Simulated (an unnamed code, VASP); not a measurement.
# Two plane-wave programs on Si16O

INCAR

```
SYSTEM = Si16O
  ALGO = Normal
  EDIFF = 1E-7
  EDIFFG = -0.02
  ENCUT = 640
  GGA = PE
  GGA_COMPAT = .FALSE.
  IBRION = 2
  ISIF = 2
  ISMEAR = 0
  KPAR = 2
  LASPH = .TRUE.
  LCHARG = .FALSE.
  LREAL = .FALSE.
  LWAVE = .FALSE.
  NELM = 120
  NELMIN = 4
  NSW = 80
  PREC = Accurate
  SIGMA = 0.02
```

KPOINTS

```
k-points
0
G
  2 2 2
  0 0 0
```

The input POSCAR:

```
Si16O
1.0
    0.0000000000      5.4700937548     -5.4700937548
    5.4700937548      5.4700937548      0.0000000000
    5.4700937548      0.0000000000     -5.4700937548
Si O
16 1
Direct
    0.1250000000      0.1250000000      0.1250000000
    0.1250000000      0.6250000000      0.1250000000
    0.6250000000      0.1250000000      0.1250000000
    0.6250000000      0.6250000000      0.1250000000
    0.1250000000      0.1250000000      0.6250000000
    0.1250000000      0.6250000000      0.6250000000
    0.6250000000      0.1250000000      0.6250000000
    0.6250000000      0.6250000000      0.6250000000
    0.2500000000      0.7500000000      0.2500000000
    0.2500000000      0.2500000000      0.2500000000
    0.7500000000      0.7500000000      0.2500000000
    0.7500000000      0.2500000000      0.2500000000
    0.2500000000      0.7500000000      0.7500000000
    0.2500000000      0.2500000000      0.7500000000
    0.7500000000      0.7500000000      0.7500000000
    0.7500000000      0.2500000000      0.7500000000
   -0.0160091094      0.0091947857      0.0155291153
```

Input for the unnamed code:

```yaml
crystal:
  lattice:
    - [0.0, 5.4700937548, -5.4700937548]
    - [5.4700937548, 5.4700937548, 0.0]
    - [5.4700937548, 0.0, -5.4700937548]
  atoms:
    - { symbol: Si, position: [0.125, 0.125, 0.125] }
    - { symbol: Si, position: [0.125, 0.625, 0.125] }
    - { symbol: Si, position: [0.625, 0.125, 0.125] }
    - { symbol: Si, position: [0.625, 0.625, 0.125] }
    - { symbol: Si, position: [0.125, 0.125, 0.625] }
    - { symbol: Si, position: [0.125, 0.625, 0.625] }
    - { symbol: Si, position: [0.625, 0.125, 0.625] }
    - { symbol: Si, position: [0.625, 0.625, 0.625] }
    - { symbol: Si, position: [0.25, 0.75, 0.25] }
    - { symbol: Si, position: [0.25, 0.25, 0.25] }
    - { symbol: Si, position: [0.75, 0.75, 0.25] }
    - { symbol: Si, position: [0.75, 0.25, 0.25] }
    - { symbol: Si, position: [0.25, 0.75, 0.75] }
    - { symbol: Si, position: [0.25, 0.25, 0.75] }
    - { symbol: Si, position: [0.75, 0.75, 0.75] }
    - { symbol: Si, position: [0.75, 0.25, 0.75] }
    - { symbol: O, position: [-0.0160091094, 0.0091947857, 0.0155291153] }
basis:
  ecutwfc: 420
  xc_grid: 2
kpoints:
  mp_grid: { grid: [2, 2, 2], shift: [0.0, 0.0, 0.0] }
hamiltonian:
  xc: pbe
scf:
  occupations: { method: gaussian, width: 0.02 }
output:
  forces: true
  stress: false
  eigenvalues: true
relax:
  adjacent_minimum: "off"
  f_tol: 0.02
  max_steps: 60
```

Alike in both runs: task relaxation of the atoms; functional PBE; k mesh 2 × 2 × 2; occupations gaussian, width 0.02 eV; no spin polarisation.

```csv
,VASP,unnamed code
version,VASP 6.6.1,unnamed code
potentials or method,"VASP PAW PBE potentials, release 64 (Si, O)","scalar-relativistic, plane waves, PAW"
plane-wave cutoff (eV),640,420
valence electrons in the cell,70,70
```

```csv
,VASP,unnamed code,unnamed code less VASP
"gap on the k mesh at the Fermi level, each at its own relaxed structure (eV)",0.51,0.52,+0.006
```

The k mesh is coarse, so the values compare programs but aren't converged.

Run times:

|  | unnamed code | VASP |
| --- | --- | --- |
| wall time | 42 s | not given |
| run on | 8 threads | 8 cores (one MPI rank each) |
| processor | Intel Xeon at 2.5 GHz (Skylake/Cascade Lake) | Intel Xeon Platinum 8375C (Ice Lake) |
| launch command | `dft run input.yaml --threads 8 --pin off --max-ram 20480MiB --backend cpu --events-out ev --progress --plain --runs-dir out` | `mpirun -np 8 vasp_std > vasp.out` |

Each run was timed once on a shared host, so it is rough. The unnamed code's time covers its whole relaxation, of 14 steps. The unnamed code was a development build.
